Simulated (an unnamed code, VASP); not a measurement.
**Two plane-wave programs on Sn2H**

```
CELL_PARAMETERS angstrom
3.61524 0.00000 0.00000
-1.80762 3.13089 0.00000
0.00000 0.00000 9.29889
ATOMIC_POSITIONS crystal
Sn 0.33333 0.66667 0.95205
Sn 0.66667 0.33333 0.04795
Sn 0.66667 0.33333 0.45205
Sn 0.33333 0.66667 0.54795
H 0.33333 0.66667 0.25000
H 0.66667 0.33333 0.75000
```

Change from the starting cell: species swapped into the TcB2 type (P6_3/mmc, No. 194).

Alike in both runs: task relaxation of cell and atoms; functional PBE; k mesh 6 × 6 × 2; occupations gaussian, width 0.1 eV; no spin polarisation.

|  | VASP | unnamed code |
| --- | --- | --- |
| version | VASP 6.6.1 | unnamed code |
| potentials or method | VASP PAW PBE potentials, release 64 (Sn_d, H) | scalar-relativistic, plane waves, PAW |
| plane-wave cutoff (eV) | 600 | 420 |
| valence electrons in the cell | 58 | 58 |

The unnamed code gave:

| Item | Value |
| --- | --- |
| gap on the k mesh at the Fermi level, each at its own relaxed structure (eV) | none |
| relaxed volume (Å³/atom) | 20.02 |
| relaxed length of the cell vector where the two differ most in proportion (Å) | 12.015 |

Question: Which values does VASP return?

Answer: gap on the k mesh at the Fermi level, each at its own relaxed structure (eV): none; relaxed volume (Å³/atom): 26.47; relaxed length of the cell vector where the two differ most in proportion (Å): 7.221.

A gap of «none» marks a metal or a gap that the smearing closes. One of these differences is far larger than is usual between the two programs; its cause wasn't traced.

Noted on VASP's run: the volume moved by over 15 %.

How long it took:

- unnamed code: 74 s of wall time on 1 thread of an Intel Xeon at 2.7 GHz, started by `dft run input.yaml --threads 1 --pin off --max-ram 2560MiB --backend cpu --events-out ev --progress --plain --runs-dir out`.

Each run was timed once on a shared host, so it is rough. The unnamed code's time covers its whole relaxation, of 18 steps. The unnamed code was a development build. These times show the scale of the cost.
